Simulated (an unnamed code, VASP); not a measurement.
Two plane-wave programs on Y4I

```
CELL_PARAMETERS angstrom
4.07035 -4.27415 0.00000
4.07035 4.27415 0.00000
0.00000 0.00000 3.65505
ATOMIC_POSITIONS crystal
Y 0.81060 0.18940 0.50000
Y 0.18940 0.81060 0.50000
Y 0.28520 0.28520 0.00000
Y 0.71480 0.71480 0.00000
I 0.00000 0.00000 0.00000
```

Change from the starting cell: species swapped into the OsCl4 type (Cmmm, No. 65).

Alike in both runs: task relaxation of cell and atoms; functional PBE; k mesh 4 × 4 × 6; occupations gaussian, width 0.1 eV; no spin polarisation.

|  | VASP | unnamed code |
| --- | --- | --- |
| version | VASP 6.6.1 | unnamed code |
| potentials or method | VASP PAW PBE potentials, release 64 (Y_sv, I), cutoff 600 eV | scalar-relativistic, plane waves, PAW |
| valence electrons in the cell | 51 | 61 |

|  | VASP | unnamed code | unnamed code less VASP |
| --- | --- | --- | --- |
| gap on the k mesh at the Fermi level, each at its own relaxed structure (eV) | none | none | - |
| relaxed volume (Å³/atom) | 34.66 | 34.64 | -0.014 |
| relaxed cell length with the largest relative difference (Å) | 3.838 | 3.841 | +0.0036 |

A gap of «none» marks a metal or a gap that the smearing closes. VASP's potentials hold 51 valence electrons a cell and the unnamed code's 61, so a difference there can come from the potentials and not from the codes.

Neither program's run includes spin-orbit coupling. Noted on VASP's run: the volume moved by over 15 %.

Cost of the runs:

|  | VASP | unnamed code |
| --- | --- | --- |
| wall time | not given | 159 s |
| run on | 1 core | 1 thread |
| processor | Intel Xeon 6975P-C (Granite Rapids) | Intel Xeon at 2.5 GHz (Skylake/Cascade Lake) |
| launch command | `mpirun -np 1 vasp_std > vasp.out` | `dft run input.yaml --threads 1 --pin off --max-ram 2560MiB --backend cpu --events-out ev --progress --plain --runs-dir out` |

Each run was timed once on a host shared with other jobs, which can slow it. The unnamed code's time covers its whole relaxation, of 8 steps. The unnamed code was a development build. These times show the scale of the cost.
